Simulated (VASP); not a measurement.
# W2O in VASP: single point with PBE

Aim: the single point of W2O with PBE.

Everything below comes from runs of VASP 6.6.1. Logs are shortened: lines on timing, memory, paths and dates and some standing lists are left out, and cuts for length are marked.

## (1) The cell of the first run

The typed cell holds 3 atoms: a = 3.130 Å, b = 3.785 Å, c = 3.785 Å, α = 88.34°, β = 90.00°, γ = 90.00°.

The cell was generated, and may not be a known phase.

## (2) Single point, PBE

File INCAR:

```
PREC = Accurate
ENCUT = 600
EDIFF = 1E-6
ISMEAR = 0
SIGMA = 0.2
LREAL = F
LASPH = T
NELM = 120
ALGO = Normal
ISIF = 2
LWAVE = F
LCHARG = T
GGA = PE
LELF = T
LVHAR = T
NBANDS = 24
GGA_COMPAT = F
```

File KPOINTS:

```
regular mesh
0
Gamma
  5 5 5
```

File POSCAR:

```
W2O
1.0
    3.1299488022      0.0000000000      0.0000000000
    0.0000000000      2.6372107996      2.7149443236
    0.0000000000     -2.6372107996      2.7149443236
W O
2 1
Direct
    0.5000000000      0.8052423934      0.2983340898
    0.5000000000      0.2983340898      0.8052423934
    0.0000000000      0.5517259168      0.5517259168
```

Potentials or basis: VASP PAW PBE potentials, release 64 (W_sv, O).

Started as:

```bash
> cat potpaw_PBE.64/W_sv/POTCAR potpaw_PBE.64/O/POTCAR > POTCAR
> mpirun -np 1 vasp_std > vasp.out
```

OUTCAR:

```text
PREC = Accurate
   ENCUT = 600
   EDIFF = 1E-6
   ISMEAR = 0
   LREAL = F
   LASPH = T
   NELM = 120
   ISIF = 2
   GGA = PE

 ion  position               nearest neighbor table
   1  0.500  0.805  0.298-   3 2.06   3 2.06   2 2.60   2 2.67   2 2.72   2 2.72
   2  0.500  0.298  0.805-   3 2.06   3 2.06   1 2.60   1 2.67   1 2.72   1 2.72
   3  0.000  0.552  0.552-   1 2.06   2 2.06   1 2.06   2 2.06

  LATTYP: Found a base centered orthorhombic cell.
 ALAT       =     5.2744215992
 B/A-ratio  =     1.0294756582
 C/A-ratio  =     0.5934202914

  Lattice vectors:

 A1 = (   0.0000000000,   2.6372107996,  -2.7149443236)
 A2 = (   0.0000000000,   2.6372107996,   2.7149443236)
 A3 = (   3.1299488022,   0.0000000000,   0.0000000000)

Analysis of symmetry for initial positions (statically):
=====================================================================
 Subroutine PRICEL returns:
 Original cell was already a primitive cell.

 Routine SETGRP: Setting up the symmetry group for a
 base centered orthorhombic supercell.

 Subroutine GETGRP returns: Found  4 space group operations
 (whereof  4 operations were pure point group operations)
 out of a pool of  8 trial point group operations.

The static configuration has the point symmetry C_2v.

Analysis of symmetry for dynamics (positions and initial velocities):
=====================================================================
 Subroutine PRICEL returns:
 Original cell was already a primitive cell.

 Routine SETGRP: Setting up the symmetry group for a
 base centered orthorhombic supercell.

 Subroutine GETGRP returns: Found  4 space group operations
 (whereof  4 operations were pure point group operations)
 out of a pool of  8 trial point group operations.

The dynamic configuration has the point symmetry C_2v.

 Subroutine INISYM returns: Found  4 space group operations
 (whereof  4 operations are pure point group operations),
 and found     1 'primitive' translations

----------------------------------------------------------------------------------------

                                     Primitive cell

  volume of cell :      44.8201

  direct lattice vectors                    reciprocal lattice vectors
     3.129948802  0.000000000  0.000000000     0.319494044  0.000000000  0.000000000
     0.000000000  2.637210800  2.714944324     0.000000000  0.189594249  0.184165839
     0.000000000 -2.637210800  2.714944324     0.000000000 -0.189594249  0.184165839

  length of vectors
     3.129948802  3.784944317  3.784944317     0.319494044  0.264316166  0.264316166

  position of ions in fractional coordinates (direct lattice)
     0.500000000  0.805242393  0.298334090
     0.500000000  0.298334090  0.805242393
     0.000000000  0.551725917  0.551725917

  ion indices of the primitive-cell ions
   primitive index   ion index
                 1           1
                 2           2
                 3           3

----------------------------------------------------------------------------------------

 KPOINTS: regular mesh

Automatic generation of k-mesh.
 Grid dimensions read from file:
 generate k-points for:    5    5    5

 Generating k-lattice:

  Cartesian coordinates                     Fractional coordinates (reciprocal lattice)
     0.063898809  0.000000000  0.000000000     0.200000000  0.000000000  0.000000000
     0.000000000  0.037918850  0.036833168     0.000000000  0.200000000  0.000000000
     0.000000000 -0.037918850  0.036833168     0.000000000  0.000000000  0.200000000

  Length of vectors
     0.063898809  0.052863233  0.052863233

  Shift w.r.t. Gamma in fractional coordinates (k-lattice)
     0.000000000  0.000000000  0.000000000

 Subroutine IBZKPT returns following result:
 ===========================================

 Found     27 irreducible k-points:

 Following reciprocal coordinates:
            Coordinates               Weight
  0.000000  0.000000  0.000000      1.000000
  0.200000  0.000000  0.000000      2.000000
  0.400000  0.000000  0.000000      2.000000
  0.000000  0.200000 -0.000000      4.000000
  0.200000  0.200000 -0.000000      8.000000
  0.400000  0.200000 -0.000000      8.000000
[... 16 lines left out ...]
  0.200000  0.400000  0.400000      4.000000
  0.400000  0.400000  0.400000      4.000000
 [... further k-points ...]
   k-points           NKPTS =     27   k-points in BZ     NKDIM =     27   number of bands    NBANDS=     24
   number of dos      NEDOS =    301   number of ions     NIONS =      3
   total plane-waves  NPLWV =  25200
   dimension x,y,z NGX =    28 NGY =   30 NGZ =   30
   dimension x,y,z NGXF=    56 NGYF=   60 NGZF=   60
   ions per type =               2   1
   NGX,Y,Z   is equivalent  to a cutoff of  14.87, 13.18, 13.18 a.u.
   NGXF,Y,Z  is equivalent  to a cutoff of  29.74, 26.35, 26.35 a.u.
 SYSTEM =  unknown system
   PREC   = accura    normal or accurate (medium, high low for compatibility)
   ISTART =      0    job   : 0-new  1-cont  2-samecut
   ICHARG =      2    charge: 1-file 2-atom 10-const
   ISPIN  =      1    spin polarized calculation?
   LNONCOLLINEAR =      F non collinear calculations
   LSORBIT =      F    spin-orbit coupling
   LASPH  =      T    aspherical Exc in radial PAW
   ENCUT  =  600.0 eV  44.10 Ry    6.64 a.u.   6.25  7.56  7.56*2*pi/ulx,y,z
   NELM   =    120;   NELMIN=  2; NELMDL= -5     # of ELM steps
   EDIFF  = 0.1E-05   stopping-criterion for ELM
   LREAL  =      F    real-space projection
   EDIFFG = 0.1E-04   stopping-criterion for IOM
   NSW    =      0    number of steps for IOM
   IBRION =     -1    ionic relax: 0-MD 1-quasi-New 2-CG
   NFREE  =      0    steps in history (QN), initial steepest desc. (CG)
   ISIF   =      2    stress and relaxation
   ISYM   =      2    0-nonsym 1-usesym 2-fastsym
   POTIM  = 0.5000    time-step for ionic-motion
   TEBEG  =    0.0;   TEEND  =   0.0 temperature during run
   PSTRESS=    0.0 pullay stress
   NELECT =      34.0000    total number of electrons
   NUPDOWN=      -1.0000    fix difference up-down
   EMIN   =  10.00;   EMAX   =-10.00  energy-range for DOS
   EFERMI =   0.00;   METHOD = LEGACY
   ISMEAR =     0;   SIGMA  =   0.20  broadening in eV -4-tet -1-fermi 0-gaus
   EFERMI_NEDOS =   21; number of points for ismear=-14 and -15
   IALGO  =     38    algorithm
   IMIX   =      4    mixing-type and parameters
     AMIX     =   0.40;   BMIX     =  1.00
     AMIX_MAG =   1.60;   BMIX_MAG =  1.00
  volume/ion in A,a.u.               =      14.94       100.82
  Fermi-wavevector in a.u.,A,eV,Ry     =   1.493058  2.821471 30.330427  2.229223
  Thomas-Fermi vector in A             =   2.605507
   LORBIT       =      0    0 simple, 1 ext, 2 COOP (PROOUT), +10 PAW based schemes
   GGA     = PE    functional components
   LHFCALC =     F    Hartree Fock is set to
   AEXX    =    0.0000 exact exchange contribution
   IVDW    =     0    specifies the selected vdW correction
   LEPSILON=     F    determine dielectric tensor
   LRPA    =     F    only Hartree local field effects (RPA)
 non-spin polarized calculation
 Gauss-broadening in eV      SIGMA  =   0.20
  energy-cutoff  :      600.00
  volume of cell :       44.82
 maximum number of plane-waves:      1509
 NGX is ok and might be reduce to    28

 number of electron      34.0000003 magnetization

 Free energy of the ion-electron system (eV)
  ---------------------------------------------------
  ext. energy  EPLUGINS =         0.00000000
  ---------------------------------------------------
  free energy    TOTEN  =       -29.66896983 eV

  energy without entropy =      -29.64036611  energy(sigma->0) =      -29.65466797

 E-fermi :   8.6723     XC(G=0): -12.4106

 val. band max:        8.6384528746   @ k =   0.0000   0.2000  -0.0000
 cond. band min:       8.6885073133   @ k =   0.2000  -0.4000   0.4000
 fundamental gap:      0.0500544387
 Fermi energy:         8.6723481955

 k-point     1 :       0.0000    0.0000    0.0000
  band No.  band energies     occupation
      1     -65.8577      2.00000
      2     -65.6980      2.00000
      3     -30.6178      2.00000
      4     -30.2336      2.00000
      5     -30.1728      2.00000
      6     -29.9228      2.00000
[... 16 lines left out ...]
     23      13.3283      0.00000
     24      15.4311      0.00000

 k-point     2 :       0.2000    0.0000    0.0000
  band No.  band energies     occupation
      1     -65.8537      2.00000
      2     -65.6944      2.00000
      3     -30.5979      2.00000
      4     -30.2877      2.00000
      5     -30.2244      2.00000
      6     -30.0127      2.00000
[... 16 lines left out ...]
     23      14.9823      0.00000
     24      15.4223      0.00000

 k-point     3 :       0.4000    0.0000    0.0000
  band No.  band energies     occupation
      1     -65.8473      2.00000
      2     -65.6886      2.00000
      3     -30.5619      2.00000
      4     -30.4721      2.00000
      5     -30.2094      2.00000
      6     -30.1550      2.00000
[... 16 lines left out ...]
     23      14.9235      0.00000
     24      15.3397      0.00000

 k-point     4 :       0.0000    0.2000   -0.0000
  band No.  band energies     occupation
      1     -65.8424      2.00000
      2     -65.7132      2.00000
      3     -30.5169      2.00000
      4     -30.1673      2.00000
      5     -30.1489      2.00000
      6     -29.9462      2.00000
[... 16 lines left out ...]
     23      13.2975      0.00000
     24      14.3076      0.00000

 k-point     5 :       0.2000    0.2000   -0.0000
  band No.  band energies     occupation
      1     -65.8385      2.00000
      2     -65.7095      2.00000
      3     -30.4986      2.00000
      4     -30.2609      2.00000
      5     -30.1583      2.00000
      6     -30.0384      2.00000
[... 451 lines left out ...]
 k-point    22 :       0.0000    0.4000    0.4000
  band No.  band energies     occupation
      1     -65.7990      2.00000
      2     -65.7553      2.00000
      3     -30.7310      2.00000
      4     -30.3123      2.00000
      5     -30.0872      2.00000
      6     -30.0028      2.00000
[... 16 lines left out ...]
     23      11.8268      0.00000
     24      13.8878      0.00000

 k-point    23 :       0.2000    0.4000    0.4000
  band No.  band energies     occupation
      1     -65.7952      2.00000
      2     -65.7515      2.00000
      3     -30.7083      2.00000
      4     -30.3015      2.00000
      5     -30.1963      2.00000
      6     -30.0975      2.00000
[... 16 lines left out ...]
     23      13.4429      0.00000
     24      14.7548      0.00000

 k-point    24 :       0.4000    0.4000    0.4000
  band No.  band energies     occupation
      1     -65.7890      2.00000
      2     -65.7455      2.00000
      3     -30.6681      2.00000
      4     -30.3720      2.00000
      5     -30.2837      2.00000
      6     -30.2473      2.00000
[... 16 lines left out ...]
     23      13.5171      0.00000
     24      15.7773      0.00000

 [... further k-points ...]

------------------------ aborting loop because EDIFF is reached ----------------------------------------

  FORCE on cell =-STRESS in cart. coord.  units (eV):
  Direction    XX          YY          ZZ          XY          YZ          ZX
  --------------------------------------------------------------------------------------
  -------------------------------------------------------------------------------------
  Total        0.4726376      0.4384171      0.1954279      0.0000000      0.0000000      0.0000000
  in kB       16.8952963     15.6720216      6.9859293      0.0000000      0.0000000      0.0000000
  external PRESSURE =      13.1844157 kB  Pullay stress =       0.0000000 kB

 VOLUME and BASIS-vectors are now :
 -----------------------------------------------------------------------------
  energy-cutoff  :      600.00
  volume of cell :       44.82
      direct lattice vectors                 reciprocal lattice vectors
     3.129948802  0.000000000  0.000000000     0.319494044  0.000000000  0.000000000
     0.000000000  2.637210800  2.714944324     0.000000000  0.189594249  0.184165839
     0.000000000 -2.637210800  2.714944324     0.000000000 -0.189594249  0.184165839

 POSITION                                       TOTAL-FORCE (eV/Angst)
 -----------------------------------------------------------------------------------
      1.56497      1.33682      2.99615         0.000000      0.117407     -0.001342
      1.56497     -1.33682      2.99615         0.000000     -0.117407     -0.001342
      0.00000      0.00000      2.99581         0.000000     -0.000000      0.002685
 -----------------------------------------------------------------------------------
    total drift:                                0.000000      0.000001     -0.000226

  FREE ENERGIE OF THE ION-ELECTRON SYSTEM (eV)
  ---------------------------------------------------
  free  energy   TOTEN  =       -29.6689698326 eV

  energy  without entropy=      -29.6403661067  energy(sigma->0) =      -29.65466797
```

Wall time 22 s (1 thread of Intel Xeon 8481C, shared host); peak memory 0.18 GiB.

Results:

* Free energy: -29.6690 eV
* Pressure: 1.3 GPa
* Largest force: 0.117 eV/Å
* Band gap on the k mesh: zero (bands 17 and 18 overlap by 1.03 eV)

Forces in eV/Å, atoms in the order of the input:
```
W    0.000  0.117 -0.001
W    0.000 -0.117 -0.001
O    0.000  0.000  0.003
```

Caveat: the k points lie up to 0.40 Å⁻¹ apart, too coarse for converged energies and pressures of a metal; spin-orbit coupling is left out, which moves the levels of the heavy elements.

The gap in the log of VASP goes by the Fermi energy; the results here count the filled bands.